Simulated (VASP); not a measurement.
La, 2 atoms in the cell. The structure is hexagonal, space group P6_3/mmc (No. 194). Conventional cell: a = 3.750 Å, b = 3.750 Å, c = 6.070 Å, α = 90.00°, β = 90.00°, γ = 120.00°. La (site symmetry -6m2) has 12 La at 3.73 to 3.75 Å within 4.9 Å. 

- Program: VASP 6.6.1
- Task: single point
- Functional: PBEsol
- Potentials or basis: VASP PAW PBE potentials, release 64 (La)
- Cutoff: 500 eV
- k mesh: 9 × 9 × 5
- Occupations: gaussian, width 0.15 eV
- Spin: collinear spin, zero start
- Starting moments: [0.0, 0.0] μB
- Dipole correction: no
- Further INCAR settings: ALGO = Normal; EDIFF = 1e-06; NBANDS = 22

Potentials or basis: VASP PAW PBE potentials, release 64 (La).

Command:

```bash
$ cat potpaw_PBE.64/La/POTCAR > POTCAR
$ mpirun -np 1 vasp_std > vasp.out
```

Hardware: 1 thread of Intel(R) Xeon(R) Platinum 8259CL CPU @ 2.50GHz (Skylake/Cascade Lake) (shared host).

How long does it take, and how much memory?

Run time: 120 s on 1 thread of Intel(R) Xeon(R) Platinum 8259CL CPU @ 2.50GHz (Skylake/Cascade Lake), with other jobs on the host, peak memory 0.27 GiB. Counts: scf iterations 14, k points 36.
